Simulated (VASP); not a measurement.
The system is WC.

```
W C
1.0
     0.00000    2.19268    2.19268
     2.19268    0.00000    2.19268
     2.19268    2.19268    0.00000
W C
1 1
Direct
  0.00000 0.00000 0.00000
  0.50000 0.50000 0.50000
```

Base run:

```yaml
Program: VASP 6.6.1
Functional: LDA
Potentials_or_basis: VASP PAW LDA potentials, release 64 (W_sv, C)
Cutoff: 600 eV
k_mesh: 11 × 11 × 11
Occupations: gaussian, width 0.1 eV
Spin: no spin polarisation
```

Its results: band gap on the k mesh zero (bands 9 and 10 overlap by 3.05 eV); pressure -13.9 GPa.

Problem. The run is repeated on the same cell with these changes: functional from LDA to PBEsol; potentials or basis from VASP PAW LDA potentials, release 64 (W_sv, C) to VASP PAW PBE potentials, release 64 (W_sv, C). What comes out?

Solution. Band gap on the k mesh zero (bands 9 and 10 overlap by 3.07 eV); pressure -9.1 GPa.

Caveats: the cell stands under tension; spin-orbit coupling is left out, which moves the levels of the heavy elements; the PAW data sets were made with another functional, which shifts forces and pressure a little (at least some runs).

Wall times with 2 atoms in the input: LDA single point, 31 s; PBEsol single point, 31 s. They ran on one MPI rank of AMD EPYC (Zen 4). Launch command: `mpirun -np 1 vasp_std > vasp.out`. The times give a sense of scale, and aren't a controlled comparison. The hosts were shared, so the times are rough.
